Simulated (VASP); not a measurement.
Here is a VASP 6.6.1 calculation.

The input INCAR:

```
SYSTEM = SnPb3Se4
ALGO = Normal
EDIFF = 1E-6
EDIFFG = -0.01
ENCUT = 600
GGA = PE
IBRION = 2
ISIF = 3
ISMEAR = 0
LASPH = .TRUE.
LCHARG = .FALSE.
LREAL = .FALSE.
LWAVE = .FALSE.
NELM = 60
NSW = 100
PREC = Accurate
SIGMA = 0.1
```

The input KPOINTS:

```
k-points
0
G
  6 6 6
  0 0 0
```

The input POSCAR:

```
SnPb3Se4
1.0
    6.1821003000      0.0000000000      0.0000000000
    0.0000000000      6.1821003000      0.0000000000
    0.0000000000      0.0000000000      6.1821003000
Sn Pb Se
1 3 4
Direct
    0.0000000000      0.0000000000      0.0000000000
    0.5000000000      0.0000000000      0.5000000000
    0.0000000000      0.5000000000      0.5000000000
    0.5000000000      0.5000000000      0.0000000000
    0.5000000000      0.5000000000      0.5000000000
    0.0000000000      0.5000000000      0.0000000000
    0.5000000000      0.0000000000      0.0000000000
    0.0000000000      0.0000000000      0.5000000000
```

Potentials or basis: VASP PAW PBE potentials, release 64 (Sn_d, Pb_d, Se).

Run with:

```bash
$ cat potpaw_PBE.64/Sn_d/POTCAR potpaw_PBE.64/Pb_d/POTCAR potpaw_PBE.64/Se/POTCAR > POTCAR
$ mpirun -np 1 vasp_std > vasp.out
```

(1) Estimate the band gap on the k mesh.

## Answers

(1) zero (filled and empty bands touch).

Caveat: the relaxation stopped at its first step, so nothing moved; semilocal functionals underestimate gaps, and a narrow one can read as zero; spin-orbit coupling is left out, which moves the levels of the heavy elements.

Run time: the PBE cell relaxation behind this (8 atoms in its input) needed 8.5 min of wall time on one MPI rank of Intel Xeon 8259CL. The host was shared, so the time is rough.
